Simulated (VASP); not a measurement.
Input of a VASP 6.6.1 run:

The input INCAR:

```
SYSTEM = MoS2
PREC = Accurate
ENCUT = 400
EDIFF = 1E-6
ISMEAR = 0
SIGMA = 0.03
LREAL = .FALSE.
LASPH = .TRUE.
NELM = 120
ALGO = Normal
ISIF = 2
LWAVE = .FALSE.
LCHARG = .FALSE.
LDIPOL = .TRUE.
IDIPOL = 3
DIPOL = 0.5 0.5 0.500
GGA = PS
NBANDS = 20
GGA_COMPAT = .FALSE.
NELMDL = -8
```

KPOINTS

```
Automatic mesh
0
G
  12 12 1
  0 0 0
```

POSCAR

```
MoS2
1.0
    3.1724514530      0.0000000000      0.0000000000
   -1.5862257265      2.7474235506      0.0000000000
    0.0000000000      0.0000000000     19.1113824748
S Mo
2 1
Direct
    0.6666666667      0.3333333333      0.4185987074
    0.6666666667      0.3333333333      0.5814012926
    0.3333333333      0.6666666667      0.5000000000
```

Potentials or basis: VASP PAW PBE potentials, release 64 (S, Mo_sv).

Run with:

```bash
$ cat potpaw_PBE.64/S/POTCAR potpaw_PBE.64/Mo_sv/POTCAR > POTCAR
$ mpirun -np 1 vasp_std > vasp.out
```

**Question.** Predict the largest force.

**Answer.** 0.153 eV/Å.

**Question.** What does it give for the band gap on the k mesh?

**Answer.** 1.69 eV (least direct gap 1.71 eV).

Forces in eV/Å, atoms in the order of the input:
```
S    0.000  0.000  0.153
S    0.000  0.000 -0.153
Mo   0.000  0.000  0.000
```

Caveat: the PAW data sets were made with another functional, which shifts forces and pressure a little.

The PBEsol single point behind this (3 atoms in its input) took 87 s on one MPI rank of Intel Xeon (Emerald Rapids). The host was shared with other jobs, which can slow a run.
